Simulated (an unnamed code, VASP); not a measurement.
## WC4: VASP beside the unnamed code

File INCAR:

```
SYSTEM = WC4
PREC = Accurate
ENCUT = 600
EDIFF = 1E-6
ISMEAR = 0
SIGMA = 0.1
LREAL = .FALSE.
LASPH = .TRUE.
NELM = 100
ALGO = Normal
ISIF = 3
LWAVE = .FALSE.
LCHARG = .FALSE.
GGA = PE
IBRION = 2
NSW = 100
EDIFFG = -0.01
```

File KPOINTS:

```
regular mesh
0
G
  12 12 4
  0 0 0
```

File POSCAR:

```
WC4
1.0
    2.5110632489      0.0000000000      0.0000000000
   -1.2555316244      2.1746445641      0.0000000000
    0.0000000000      0.0000000000     14.0077174579
W C
1 4
Direct
    0.0000000000      0.0000000000      0.0000000000
    0.6666666667      0.3333333333      0.3424827808
    0.3333333333      0.6666666667      0.3424827808
    0.3333333333      0.6666666667      0.6575172192
    0.6666666667      0.3333333333      0.6575172192
```

Input for the unnamed code:

```yaml
crystal:
  lattice:
    - [2.5110632489, 0.0, 0.0]
    - [-1.2555316244, 2.1746445641, 0.0]
    - [0.0, 0.0, 14.0077174579]
  atoms:
    - { symbol: W, position: [0.0, 0.0, 0.0] }
    - { symbol: C, position: [0.6666666667, 0.3333333333, 0.3424827808] }
    - { symbol: C, position: [0.3333333333, 0.6666666667, 0.3424827808] }
    - { symbol: C, position: [0.3333333333, 0.6666666667, 0.6575172192] }
    - { symbol: C, position: [0.6666666667, 0.3333333333, 0.6575172192] }
basis:
  ecutwfc: 420
kpoints:
  mp_grid: { grid: [12, 12, 4] }
hamiltonian:
  xc: pbe
scf:
  occupations: { method: gaussian, width: 0.1 }
output:
  forces: true
  stress: true
  eigenvalues: true
  write_density: true
  write_potential: true
  elf: true
  volumetric_format: npy
relax:
  adjacent_minimum: "off"
  f_tol: 0.01
  max_steps: 80
  cell: { stress_tol: 0.05 }
```

Alike in both runs: task relaxation of cell and atoms; functional PBE; k mesh 12 × 12 × 4; occupations gaussian, width 0.1 eV; no spin polarisation.

|  | VASP | unnamed code |
| --- | --- | --- |
| version | VASP 6.6.1 | unnamed code |
| potentials or method | VASP PAW PBE potentials, release 64 (W_sv, C) | scalar-relativistic, plane waves, PAW |
| plane-wave cutoff (eV) | 600 | 420 |
| valence electrons in the cell | 30 | 30 |

```tsv
	VASP	unnamed code	unnamed code less VASP
gap on the k mesh at the Fermi level, each at its own relaxed structure (eV)	none	none	-
relaxed volume (Å³/atom)	14.83	15.30	+0.469
relaxed length of the cell vector where the two differ most in proportion (Å)	13.561	14.008	+0.4467
```

A gap of «none» marks a metal or a gap that the smearing closes.

Spin-orbit coupling is off throughout.

Run times:

|  | VASP | unnamed code |
| --- | --- | --- |
| wall time | not given | 4.8 s |
| run on | 1 core | 1 thread |
| processor | AMD EPYC 9R45 (Zen 5) | AMD EPYC 9R45 (Zen 5) |
| launch command | `mpirun -np 1 vasp_std > vasp.out` | `dft run input.yaml --threads 1 --pin off --max-ram 2560MiB --backend cpu --events-out ev --progress --plain --runs-dir out` |

Each time is that of a single run on a host shared with other jobs, which can slow it. The unnamed code's time covers its whole relaxation, of 2 steps. The unnamed code was a development build.
